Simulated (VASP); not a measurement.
# Re (Im-3m) in VASP: single point with PBE

Aim: the single point of Re with PBE.

Program: VASP 6.6.1. These are calculated values, not measurements. Logs are shortened: lines on timing, memory, paths and dates and some standing lists are left out, and cuts for length are marked.

## Step 1: The cell of the first run

It takes space group Im-3m (No. 229, cubic). The conventional cell has a = 3.113 Å, b = 3.113 Å, c = 3.113 Å, α = 90.00°, β = 90.00°, γ = 90.00°. Within 3.6 Å of Re (site symmetry m-3m) lie 14 Re at 2.70 to 3.11 Å.

This isn't the form of Re at room conditions, which is hcp.

## Step 2: Single point, PBE

File INCAR:

```
PREC     = Accurate       # precision mode
ENCUT    = 600            # plane-wave cutoff, eV
EDIFF    = 1E-6           # SCF threshold, eV
ISMEAR   = 0              # smearing method
SIGMA    = 0.1            # smearing width, eV
LREAL    = False          # projectors in reciprocal space
LASPH    = True           # aspherical terms in the spheres
NELM     = 120            # most SCF steps
ALGO     = Normal         # electronic algorithm
ISIF     = 2              # what is computed and relaxed
LWAVE    = False          # write WAVECAR
LCHARG   = True           # write CHGCAR
GGA      = PE             # functional
LELF     = True           # ELF
LVHAR    = True         
NBANDS   = 10             # bands
GGA_COMPAT= False
```

File KPOINTS:

```
regular mesh
0
Gamma
  8 8 8
```

File POSCAR:

```
Re
1.0
   -1.5565106295      1.5565106295      1.5565106295
    1.5565106295     -1.5565106295      1.5565106295
    1.5565106295      1.5565106295     -1.5565106295
Re
1
Direct
    0.0000000000      0.0000000000      0.0000000000
```

Potentials or basis: VASP PAW PBE potentials, release 64 (Re).

Launch:

```console
$ cat potpaw_PBE.64/Re/POTCAR > POTCAR
$ mpirun -np 1 vasp_std > vasp.out
```

OUTCAR:

```text
PREC = Accurate
   ENCUT = 600
   EDIFF = 1E-6
   ISMEAR = 0
   LREAL = False
   LASPH = True
   NELM = 120
   ISIF = 2
   GGA = PE

 ion  position               nearest neighbor table
   1  0.000  0.000  0.000-

  LATTYP: Found a body centered cubic cell.
 ALAT       =     3.1130212590

  Lattice vectors:

 A1 = (  -1.5565106295,   1.5565106295,   1.5565106295)
 A2 = (   1.5565106295,  -1.5565106295,   1.5565106295)
 A3 = (   1.5565106295,   1.5565106295,  -1.5565106295)

Analysis of symmetry for initial positions (statically):
=====================================================================
 Subroutine PRICEL returns:
 Original cell was already a primitive cell.

 Routine SETGRP: Setting up the symmetry group for a
 body centered cubic supercell.

 Subroutine GETGRP returns: Found 48 space group operations
 (whereof 48 operations were pure point group operations)
 out of a pool of 48 trial point group operations.

The static configuration has the point symmetry O_h .

Analysis of symmetry for dynamics (positions and initial velocities):
=====================================================================
 Subroutine PRICEL returns:
 Original cell was already a primitive cell.

 Routine SETGRP: Setting up the symmetry group for a
 body centered cubic supercell.

 Subroutine GETGRP returns: Found 48 space group operations
 (whereof 48 operations were pure point group operations)
 out of a pool of 48 trial point group operations.

The dynamic configuration has the point symmetry O_h .

 Subroutine INISYM returns: Found 48 space group operations
 (whereof 48 operations are pure point group operations),
 and found     1 'primitive' translations

----------------------------------------------------------------------------------------

                                     Primitive cell

  volume of cell :      15.0840

  direct lattice vectors                    reciprocal lattice vectors
    -1.556510629  1.556510629  1.556510629     0.000000000  0.321231343  0.321231343
     1.556510629 -1.556510629  1.556510629     0.321231343  0.000000000  0.321231343
     1.556510629  1.556510629 -1.556510629     0.321231343  0.321231343  0.000000000

  length of vectors
     2.695955493  2.695955493  2.695955493     0.454289722  0.454289722  0.454289722

  position of ions in fractional coordinates (direct lattice)
     0.000000000  0.000000000  0.000000000

  ion indices of the primitive-cell ions
   primitive index   ion index
                 1           1

----------------------------------------------------------------------------------------

 KPOINTS: regular mesh

Automatic generation of k-mesh.
 Grid dimensions read from file:
 generate k-points for:    8    8    8

 Generating k-lattice:

  Cartesian coordinates                     Fractional coordinates (reciprocal lattice)
     0.000000000  0.040153918  0.040153918     0.125000000  0.000000000  0.000000000
     0.040153918  0.000000000  0.040153918     0.000000000  0.125000000  0.000000000
     0.040153918  0.040153918  0.000000000     0.000000000  0.000000000  0.125000000

  Length of vectors
     0.056786215  0.056786215  0.056786215

  Shift w.r.t. Gamma in fractional coordinates (k-lattice)
     0.000000000  0.000000000  0.000000000

 Subroutine IBZKPT returns following result:
 ===========================================

 Found     29 irreducible k-points:

 Following reciprocal coordinates:
            Coordinates               Weight
  0.000000  0.000000  0.000000      1.000000
  0.125000  0.000000  0.000000     12.000000
  0.250000  0.000000  0.000000     12.000000
  0.375000  0.000000  0.000000     12.000000
  0.500000  0.000000  0.000000      6.000000
  0.125000  0.125000  0.000000     24.000000
[... 16 lines left out ...]
 -0.250000  0.250000  0.250000      6.000000
 -0.375000  0.375000  0.250000     24.000000
 [... further k-points ...]
   k-points           NKPTS =     29   k-points in BZ     NKDIM =     29   number of bands    NBANDS=     10
   number of dos      NEDOS =    301   number of ions     NIONS =      1
   total plane-waves  NPLWV =  13824
   dimension x,y,z NGX =    24 NGY =   24 NGZ =   24
   dimension x,y,z NGXF=    48 NGYF=   48 NGZF=   48
   ions per type =               1
   NGX,Y,Z   is equivalent  to a cutoff of  14.80, 14.80, 14.80 a.u.
   NGXF,Y,Z  is equivalent  to a cutoff of  29.60, 29.60, 29.60 a.u.
 SYSTEM =  unknown system
   PREC   = accura    normal or accurate (medium, high low for compatibility)
   ISTART =      0    job   : 0-new  1-cont  2-samecut
   ICHARG =      2    charge: 1-file 2-atom 10-const
   ISPIN  =      1    spin polarized calculation?
   LNONCOLLINEAR =      F non collinear calculations
   LSORBIT =      F    spin-orbit coupling
   LASPH  =      T    aspherical Exc in radial PAW
   ENCUT  =  600.0 eV  44.10 Ry    6.64 a.u.   5.38  5.38  5.38*2*pi/ulx,y,z
   NELM   =    120;   NELMIN=  2; NELMDL= -5     # of ELM steps
   EDIFF  = 0.1E-05   stopping-criterion for ELM
   LREAL  =      F    real-space projection
   EDIFFG = 0.1E-04   stopping-criterion for IOM
   NSW    =      0    number of steps for IOM
   IBRION =     -1    ionic relax: 0-MD 1-quasi-New 2-CG
   NFREE  =      0    steps in history (QN), initial steepest desc. (CG)
   ISIF   =      2    stress and relaxation
   ISYM   =      2    0-nonsym 1-usesym 2-fastsym
   POTIM  = 0.5000    time-step for ionic-motion
   TEBEG  =    0.0;   TEEND  =   0.0 temperature during run
   PSTRESS=    0.0 pullay stress
   NELECT =       7.0000    total number of electrons
   NUPDOWN=      -1.0000    fix difference up-down
   EMIN   =  10.00;   EMAX   =-10.00  energy-range for DOS
   EFERMI =   0.00;   METHOD = LEGACY
   ISMEAR =     0;   SIGMA  =   0.10  broadening in eV -4-tet -1-fermi 0-gaus
   EFERMI_NEDOS =   21; number of points for ismear=-14 and -15
   IALGO  =     38    algorithm
   IMIX   =      4    mixing-type and parameters
     AMIX     =   0.40;   BMIX     =  1.00
     AMIX_MAG =   1.60;   BMIX_MAG =  1.00
  volume/ion in A,a.u.               =      15.08       101.79
  Fermi-wavevector in a.u.,A,eV,Ry     =   1.267463  2.395159 21.857262  1.606463
  Thomas-Fermi vector in A             =   2.400610
   LORBIT       =      0    0 simple, 1 ext, 2 COOP (PROOUT), +10 PAW based schemes
   GGA     = PE    functional components
   LHFCALC =     F    Hartree Fock is set to
   AEXX    =    0.0000 exact exchange contribution
   IVDW    =     0    specifies the selected vdW correction
   LEPSILON=     F    determine dielectric tensor
   LRPA    =     F    only Hartree local field effects (RPA)
 non-spin polarized calculation
 Gauss-broadening in eV      SIGMA  =   0.10
  energy-cutoff  :      600.00
  volume of cell :       15.08
 maximum number of plane-waves:       531
 NGX is ok and might be reduce to    24

 number of electron       7.0000000 magnetization

 Free energy of the ion-electron system (eV)
  ---------------------------------------------------
  ext. energy  EPLUGINS =         0.00000000
  ---------------------------------------------------
  free energy    TOTEN  =       -12.12813985 eV

  energy without entropy =      -12.12311932  energy(sigma->0) =      -12.12562958

 E-fermi :   8.4427     XC(G=0): -13.5930

 val. band max:        8.4321590454   @ k =   0.5000   0.0000   0.0000
 cond. band min:       8.5392819881   @ k =   0.2500   0.1250   0.0000
 fundamental gap:      0.1071229428
 Fermi energy:         8.4426904302

 k-point     1 :       0.0000    0.0000    0.0000
  band No.  band energies     occupation
      1      -2.1038      2.00000
      2       5.8604      2.00000
      3       5.8604      2.00000
      4       5.8604      2.00000
      5       9.2392      0.00000
      6       9.2392      0.00000
      7      24.0025      0.00000
      8      24.0025      0.00000
      9      24.0025      0.00000
     10      35.7978      0.00000

 k-point     2 :       0.1250    0.0000    0.0000
  band No.  band energies     occupation
      1      -1.3805      2.00000
      2       5.4713      2.00000
      3       5.7603      2.00000
      4       6.5702      2.00000
      5       8.7660      0.00000
      6       9.2675      0.00000
      7      24.4524      0.00000
      8      25.2263      0.00000
      9      25.2946      0.00000
     10      31.9892      0.00000

 k-point     3 :       0.2500    0.0000    0.0000
  band No.  band energies     occupation
      1       0.2977      2.00000
      2       4.6447      2.00000
      3       5.4468      2.00000
      4       8.5583      0.10197
      5       8.6463      0.00399
      6       9.4359      0.00000
      7      23.7523      0.00000
      8      24.6894      0.00000
      9      28.4770      0.00000
     10      31.1258      0.00000

 k-point     4 :       0.3750    0.0000    0.0000
  band No.  band energies     occupation
      1       1.1858      2.00000
      2       3.9342      2.00000
      3       6.6341      2.00000
      4       9.1408      0.00000
      5       9.7746      0.00000
      6      11.2498      0.00000
      7      20.5323      0.00000
      8      21.4580      0.00000
      9      27.7820      0.00000
     10      32.7936      0.00000
[... 222 lines left out ...]
 k-point    22 :       0.2500    0.2500    0.2500
  band No.  band energies     occupation
      1       4.3503      2.00000
      2       4.3503      2.00000
      3       4.3503      2.00000
      4      10.1240      0.00000
      5      10.1240      0.00000
      6      14.5065      0.00000
      7      19.8507      0.00000
      8      19.8507      0.00000
      9      19.8507      0.00000
     10      35.5090      0.00000

 k-point    23 :      -0.2500    0.2500    0.2500
  band No.  band energies     occupation
      1       2.2955      2.00000
      2       4.5542      2.00000
      3       6.6561      2.00000
      4       6.6561      2.00000
      5       8.4010      1.44483
      6      10.5304      0.00000
      7      23.1263      0.00000
      8      27.3863      0.00000
      9      27.3863      0.00000
     10      28.1531      0.00000

 k-point    24 :      -0.3750    0.3750    0.2500
  band No.  band energies     occupation
      1       2.8822      2.00000
      2       3.5777      2.00000
      3       6.6625      2.00000
      4       7.4879      2.00000
      5      10.6634      0.00000
      6      11.7477      0.00000
      7      21.3873      0.00000
      8      24.0096      0.00000
      9      25.5633      0.00000
     10      29.1651      0.00000

 [... further k-points ...]

------------------------ aborting loop because EDIFF is reached ----------------------------------------

  FORCE on cell =-STRESS in cart. coord.  units (eV):
  Direction    XX          YY          ZZ          XY          YZ          ZX
  --------------------------------------------------------------------------------------
  -------------------------------------------------------------------------------------
  Total       -0.0388563     -0.0388563     -0.0388563     -0.0000000      0.0000000     -0.0000000
  in kB       -4.1272013     -4.1272013     -4.1272013     -0.0000000      0.0000000     -0.0000000
  external PRESSURE =      -4.1272013 kB  Pullay stress =       0.0000000 kB

 VOLUME and BASIS-vectors are now :
 -----------------------------------------------------------------------------
  energy-cutoff  :      600.00
  volume of cell :       15.08
      direct lattice vectors                 reciprocal lattice vectors
    -1.556510629  1.556510629  1.556510629     0.000000000  0.321231343  0.321231343
     1.556510629 -1.556510629  1.556510629     0.321231343  0.000000000  0.321231343
     1.556510629  1.556510629 -1.556510629     0.321231343  0.321231343  0.000000000

 POSITION                                       TOTAL-FORCE (eV/Angst)
 -----------------------------------------------------------------------------------
      0.00000      0.00000      0.00000        -0.000000     -0.000000     -0.000000
 -----------------------------------------------------------------------------------
    total drift:                               -0.000000      0.000000      0.000000

  FREE ENERGIE OF THE ION-ELECTRON SYSTEM (eV)
  ---------------------------------------------------
  free  energy   TOTEN  =       -12.1281398460 eV

  energy  without entropy=      -12.1231193229  energy(sigma->0) =      -12.12562958
```

Run time: 9.4 s. Hardware: 1 thread of Intel Xeon 8481C, shared host; peak memory 0.14 GiB.

Results:

```yaml
Free_energy: -12.1281 eV
Pressure: -0.4 GPa
Band_gap_on_the_k_mesh: zero (an odd number of electrons rules out a gap without spin polarisation)
```

Caveat: spin-orbit coupling is left out, which moves the levels of the heavy elements.

The gap in the log of VASP goes by the Fermi energy; the results here count the filled bands.